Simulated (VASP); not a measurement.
Here is a VASP 6.6.1 calculation.

File INCAR:

```
SYSTEM = ZnSiP2
ALGO = Normal
EDIFF = 1E-6
ENCUT = 500
GGA = PE
GGA_COMPAT = .False.
ISIF = 2
ISMEAR = -1
LASPH = .True.
LCHARG = .False.
LREAL = .False.
LWAVE = .False.
NBANDS = 36
NELM = 120
PREC = Accurate
SIGMA = 0.05
```

The input KPOINTS:

```
k-points
0
Gamma
  7 7 7
  0 0 0
```

File POSCAR:

```
ZnSiP2
1.0
   -2.6867032364      2.6867032364      5.2300306318
    2.6867032364     -2.6867032364      5.2300306318
    2.6867032364      2.6867032364     -5.2300306318
Zn P Si
2 4 2
Direct
    0.7500000000      0.2500000000      0.5000000000
    0.0000000000      0.0000000000      0.0000000000
    0.1423012000      0.6250000000      0.0173012000
    0.6076988000      0.1250000000      0.9826988000
    0.8750000000      0.8576988000      0.4826988000
    0.3750000000      0.3923012000      0.5173012000
    0.2500000000      0.7500000000      0.5000000000
    0.5000000000      0.5000000000      0.0000000000
```

Potentials or basis: VASP PAW PBE potentials, release 64 (Zn, P, Si).

Launch:

```console
$ cat potpaw_PBE.64/Zn/POTCAR potpaw_PBE.64/P/POTCAR potpaw_PBE.64/Si/POTCAR > POTCAR
$ mpirun -np 1 vasp_std > vasp.out
```

(1) Predict the band gap on the k mesh.

(2) What does it give for the largest force?

(3) Estimate the pressure.

Answers

(1) 1.32 eV.

(2) 0.023 eV/Å.

(3) 2.2 GPa.

Time and hardware: the PBE single point behind this (8 atoms in its input) took 2.4 min of wall time on one MPI rank of Intel Xeon 6975P-C (Granite Rapids). The host was shared with other jobs.
